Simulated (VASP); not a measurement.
# Te2W in VASP: single point with PBEsol+D4

Aim: the single point of Te2W with PBEsol+D4.

Everything below comes from runs of VASP 6.6.1. Logs are shortened: lines on timing, memory, paths and dates and some standing lists are left out, and cuts for length are marked.

## (1) The cell of the first run

The cell holds a slab with vacuum, 3 atoms: a = 3.525 Å, b = 3.525 Å, c = 24.720 Å, α = 90.00°, β = 90.00°, γ = 120.00°.

## (2) Single point, PBEsol+D4

INCAR reads:

```
PREC = Accurate
ENCUT = 400
EDIFF = 1E-6
ISMEAR = 0
SIGMA = 0.04
LREAL = F
LASPH = T
NELM = 120
ALGO = Normal
ISIF = 2
LWAVE = F
LCHARG = F
LDIPOL = T
IDIPOL = 3
DIPOL = 0.5 0.5 0.380
GGA = PS
IVDW = 13
NBANDS = 20
GGA_COMPAT = F
NELMDL = -8
```

KPOINTS reads:

```
regular mesh
0
Gamma
  12 12 1
```

POSCAR reads:

```
Te2W
1.0
    3.5248774977      0.0000000000      0.0000000000
   -1.7624387488      3.0526334582      0.0000000000
    0.0000000000      0.0000000000     24.7200000000
Te W
2 1
Direct
    0.6666666667      0.3333333333      0.3069340952
    0.6666666667      0.3333333333      0.4522832528
    0.3333333333      0.6666666667      0.3795529864
```

Potentials or basis: VASP PAW PBE potentials, release 64 (Te, W_sv).

Command:

```sh
> cat potpaw_PBE.64/Te/POTCAR potpaw_PBE.64/W_sv/POTCAR > POTCAR
> mpirun -np 1 vasp_std > vasp.out
```

OUTCAR:

```text
PREC = Accurate
   ENCUT = 400
   EDIFF = 1E-6
   ISMEAR = 0
   LREAL = F
   LASPH = T
   NELM = 120
   ISIF = 2
   GGA = PS
   IVDW = 13
   NELMDL = -8

 ion  position               nearest neighbor table
   1  0.667  0.333  0.307-   3 2.71   3 2.71   3 2.71   2 3.59
   2  0.667  0.333  0.452-   3 2.72   3 2.72   3 2.72   1 3.59
   3  0.333  0.667  0.380-   1 2.71   1 2.71   1 2.71   2 2.72   2 2.72   2 2.72

  LATTYP: Found a hexagonal cell.
 ALAT       =     3.5248774977
 C/A-ratio  =     7.0130096765

  Lattice vectors:

 A1 = (   3.5248774977,   0.0000000000,   0.0000000000)
 A2 = (  -1.7624387488,   3.0526334582,   0.0000000000)
 A3 = (   0.0000000000,   0.0000000000,  24.7200000000)

Analysis of symmetry for initial positions (statically):
=====================================================================
 Subroutine PRICEL returns:
 Original cell was already a primitive cell.

 Routine SETGRP: Setting up the symmetry group for a
 hexagonal supercell.

 Subroutine GETGRP returns: Found  6 space group operations
 (whereof  6 operations were pure point group operations)
 out of a pool of 24 trial point group operations.

The static configuration has the point symmetry C_3v.

Analysis of symmetry for dynamics (positions and initial velocities):
=====================================================================
 Subroutine PRICEL returns:
 Original cell was already a primitive cell.

 Routine SETGRP: Setting up the symmetry group for a
 hexagonal supercell.

 Subroutine GETGRP returns: Found  6 space group operations
 (whereof  6 operations were pure point group operations)
 out of a pool of 24 trial point group operations.

The dynamic configuration has the point symmetry C_3v.

 Subroutine INISYM returns: Found  6 space group operations
 (whereof  6 operations are pure point group operations),
 and found     1 'primitive' translations

----------------------------------------------------------------------------------------

                                     Primitive cell

  volume of cell :     265.9911

  direct lattice vectors                    reciprocal lattice vectors
     3.524877498  0.000000000  0.000000000     0.283697802  0.163793003  0.000000000
    -1.762438749  3.052633458  0.000000000     0.000000000  0.327586005  0.000000000
     0.000000000  0.000000000 24.720000000     0.000000000  0.000000000  0.040453074

  length of vectors
     3.524877498  3.524877498 24.720000000     0.327586005  0.327586005  0.040453074

  position of ions in fractional coordinates (direct lattice)
     0.666666667  0.333333333  0.306934095
     0.666666667  0.333333333  0.452283253
     0.333333333  0.666666667  0.379552986

  ion indices of the primitive-cell ions
   primitive index   ion index
                 1           1
                 2           2
                 3           3

----------------------------------------------------------------------------------------

 KPOINTS: regular mesh

Automatic generation of k-mesh.
 Grid dimensions read from file:
 generate k-points for:   12   12    1

 Generating k-lattice:

  Cartesian coordinates                     Fractional coordinates (reciprocal lattice)
     0.023641484  0.013649417  0.000000000     0.083333333  0.000000000  0.000000000
     0.000000000  0.027298834  0.000000000     0.000000000  0.083333333  0.000000000
     0.000000000  0.000000000  0.040453074     0.000000000  0.000000000  1.000000000

  Length of vectors
     0.027298834  0.027298834  0.040453074

  Shift w.r.t. Gamma in fractional coordinates (k-lattice)
     0.000000000  0.000000000  0.000000000

 Subroutine IBZKPT returns following result:
 ===========================================

 Found     19 irreducible k-points:

 Following reciprocal coordinates:
            Coordinates               Weight
  0.000000  0.000000  0.000000      1.000000
  0.083333  0.000000  0.000000      6.000000
  0.166667  0.000000  0.000000      6.000000
  0.250000  0.000000  0.000000      6.000000
  0.333333  0.000000  0.000000      6.000000
  0.416667  0.000000  0.000000      6.000000
[... 11 lines left out ...]
  0.333333  0.250000  0.000000     12.000000
  0.333333  0.333333  0.000000      2.000000
   k-points           NKPTS =     19   k-points in BZ     NKDIM =     19   number of bands    NBANDS=     20
   number of dos      NEDOS =    301   number of ions     NIONS =      3
   total plane-waves  NPLWV =  93312
   dimension x,y,z NGX =    24 NGY =   24 NGZ =  162
   dimension x,y,z NGXF=    48 NGYF=   48 NGZF=  324
   ions per type =               2   1
   NGX,Y,Z   is equivalent  to a cutoff of  11.32, 11.32, 10.89 a.u.
   NGXF,Y,Z  is equivalent  to a cutoff of  22.64, 22.64, 21.79 a.u.
 SYSTEM =  unknown system
   PREC   = accura    normal or accurate (medium, high low for compatibility)
   ISTART =      0    job   : 0-new  1-cont  2-samecut
   ICHARG =      2    charge: 1-file 2-atom 10-const
   ISPIN  =      1    spin polarized calculation?
   LNONCOLLINEAR =      F non collinear calculations
   LSORBIT =      F    spin-orbit coupling
   LASPH  =      T    aspherical Exc in radial PAW
   ENCUT  =  400.0 eV  29.40 Ry    5.42 a.u.   5.75  5.75 40.31*2*pi/ulx,y,z
   NELM   =    120;   NELMIN=  2; NELMDL= -8     # of ELM steps
   EDIFF  = 0.1E-05   stopping-criterion for ELM
   LREAL  =      F    real-space projection
   EDIFFG = 0.1E-04   stopping-criterion for IOM
   NSW    =      0    number of steps for IOM
   IBRION =     -1    ionic relax: 0-MD 1-quasi-New 2-CG
   NFREE  =      0    steps in history (QN), initial steepest desc. (CG)
   ISIF   =      2    stress and relaxation
   ISYM   =      2    0-nonsym 1-usesym 2-fastsym
   POTIM  = 0.5000    time-step for ionic-motion
   TEBEG  =    0.0;   TEEND  =   0.0 temperature during run
   PSTRESS=    0.0 pullay stress
   NELECT =      26.0000    total number of electrons
   NUPDOWN=      -1.0000    fix difference up-down
   EMIN   =  10.00;   EMAX   =-10.00  energy-range for DOS
   EFERMI =   0.00;   METHOD = LEGACY
   ISMEAR =     0;   SIGMA  =   0.04  broadening in eV -4-tet -1-fermi 0-gaus
   EFERMI_NEDOS =   21; number of points for ismear=-14 and -15
   IALGO  =     38    algorithm
   IMIX   =      4    mixing-type and parameters
     AMIX     =   0.40;   BMIX     =  1.00
     AMIX_MAG =   1.60;   BMIX_MAG =  1.00
  volume/ion in A,a.u.               =      88.66       598.33
  Fermi-wavevector in a.u.,A,eV,Ry     =   0.754125  1.425090  7.737703  0.568705
  Thomas-Fermi vector in A             =   1.851722
   LORBIT       =      0    0 simple, 1 ext, 2 COOP (PROOUT), +10 PAW based schemes
   GGA     = PS    functional components
   LHFCALC =     F    Hartree Fock is set to
   AEXX    =    0.0000 exact exchange contribution
   IVDW    =    13    specifies the selected vdW correction
   LEPSILON=     F    determine dielectric tensor
   LRPA    =     F    only Hartree local field effects (RPA)
 non-spin polarized calculation
 Gauss-broadening in eV      SIGMA  =   0.04
  energy-cutoff  :      400.00
  volume of cell :      265.99
 maximum number of plane-waves:      4856
 NGX is ok and might be reduce to    24
   NGX = 11   NGY = 11   NGZ = 81

 dipolmoment           0.000000      0.000000      0.000000 electrons x Angstroem

 number of electron      26.0000002 magnetization

 dipolmoment           0.000000      0.000000     -0.000209 electrons x Angstroem

 Free energy of the ion-electron system (eV)
  ---------------------------------------------------
  ext. energy  EPLUGINS =         0.00000000
  ---------------------------------------------------
  free energy    TOTEN  =       -21.03090843 eV

  energy without entropy =      -21.03090843  energy(sigma->0) =      -21.03090843

 E-fermi :  -0.9708     XC(G=0):  -3.4344

 val. band max:       -1.2519654590   @ k =   0.3333   0.3333   0.0000
 cond. band min:      -0.1538676581   @ k =   0.3333   0.3333   0.0000
 fundamental gap:      1.0980978009
 Fermi energy:        -0.9708369222

 k-point     1 :       0.0000    0.0000    0.0000
  band No.  band energies     occupation
      1     -75.0996      2.00000
      2     -39.3268      2.00000
      3     -39.2739      2.00000
      4     -39.2739      2.00000
      5     -14.3991      2.00000
      6     -13.1604      2.00000
[... 12 lines left out ...]
     19       3.2035      0.00000
     20       3.6729      0.00000

 k-point     2 :       0.0833    0.0000    0.0000
  band No.  band energies     occupation
      1     -75.0994      2.00000
      2     -39.3253      2.00000
      3     -39.2813      2.00000
      4     -39.2756      2.00000
      5     -14.2951      2.00000
      6     -13.0939      2.00000
[... 12 lines left out ...]
     19       3.3237      0.00000
     20       3.8180      0.00000

 k-point     3 :       0.1667    0.0000    0.0000
  band No.  band energies     occupation
      1     -75.0987      2.00000
      2     -39.3211      2.00000
      3     -39.3014      2.00000
      4     -39.2804      2.00000
      5     -13.9925      2.00000
      6     -12.9011      2.00000
[... 12 lines left out ...]
     19       3.6677      0.00000
     20       4.1520      0.00000

 k-point     4 :       0.2500    0.0000    0.0000
  band No.  band energies     occupation
      1     -75.0978      2.00000
      2     -39.3286      2.00000
      3     -39.3155      2.00000
      4     -39.2869      2.00000
      5     -13.5229      2.00000
      6     -12.6051      2.00000
[... 314 lines left out ...]
 k-point    18 :       0.3333    0.2500    0.0000
  band No.  band energies     occupation
      1     -75.0956      2.00000
      2     -39.3643      2.00000
      3     -39.3309      2.00000
      4     -39.3020      2.00000
      5     -11.9590      2.00000
      6     -11.6601      2.00000
[... 12 lines left out ...]
     19       4.3896      0.00000
     20       5.7958      0.00000

 k-point    19 :       0.3333    0.3333    0.0000
  band No.  band energies     occupation
      1     -75.0955      2.00000
      2     -39.3564      2.00000
      3     -39.3433      2.00000
      4     -39.3013      2.00000
      5     -11.8465      2.00000
      6     -11.5912      2.00000
[... 12 lines left out ...]
     19       3.7383      0.00000
     20       5.8933      0.00000

------------------------ aborting loop because EDIFF is reached ----------------------------------------

 vacuum level on the upper side and lower side of the slab       (xc-potential included)        -0.008        -0.004

  DFT-D4 for vdW energy calculation

  Edisp (eV):   -0.67326

  FORCE on cell =-STRESS in cart. coord.  units (eV):
  Direction    XX          YY          ZZ          XY          YZ          ZX
  --------------------------------------------------------------------------------------
  -------------------------------------------------------------------------------------
  Total      -1.21416    -1.21416     0.03592    -0.00000     0.00000    -0.00000
  in kB      -7.31338    -7.31338     0.21638    -0.00000     0.00000    -0.00000
  external pressure =       -4.80 kB  Pullay stress =        0.00 kB

 VOLUME and BASIS-vectors are now :
 -----------------------------------------------------------------------------
  energy-cutoff  :      400.00
  volume of cell :      265.99
      direct lattice vectors                 reciprocal lattice vectors
     3.524877498  0.000000000  0.000000000     0.283697802  0.163793003  0.000000000
    -1.762438749  3.052633458  0.000000000     0.000000000  0.327586005  0.000000000
     0.000000000  0.000000000 24.720000000     0.000000000  0.000000000  0.040453074

 POSITION                                       TOTAL-FORCE (eV/Angst)
 -----------------------------------------------------------------------------------
      1.76244      1.01754      7.58741         0.000000      0.000000     -0.029613
      1.76244      1.01754     11.18044         0.000000     -0.000000     -0.003623
     -0.00000      2.03509      9.38255        -0.000000      0.000000      0.033236
 -----------------------------------------------------------------------------------
    total drift:                                0.000000     -0.000000      0.000081

  FREE ENERGIE OF THE ION-ELECTRON SYSTEM (eV)
  ---------------------------------------------------
  free  energy   TOTEN  =       -21.7041703990 eV

  energy  without entropy=      -21.7041703990  energy(sigma->0) =      -21.70417040

 vacuum level on the upper side and lower side of the slab         3.536         3.539
```

Run time: 3.6 min. Hardware: 1 thread of Intel Xeon 8481C, shared host; peak memory 0.3 GiB.

What came out:

* Free energy: -21.7042 eV
* Largest force: 0.033 eV/Å
* Band gap on the k mesh: 1.10 eV
* Dispersion energy per atom: -0.224 eV

Forces in eV/Å, atoms in the order of the input:
```
Te   0.000  0.000 -0.030
Te   0.000  0.000 -0.004
W    0.000  0.000  0.033
```

Levels at points of the mesh, in eV from the valence-band top:
```
           k point  band 11  band 12  band 13  band 14  band 15  band 16
(0.00, 0.00, 0.00)    -0.91    -0.91    -0.52     3.19     3.19     3.50
(0.50, 0.00, 0.00)    -1.78    -0.99    -0.49     1.79     2.11     2.95
```

Caveat: the PAW data sets were made with another functional, which shifts forces and pressure a little; spin-orbit coupling is left out, which moves the levels of the heavy elements.
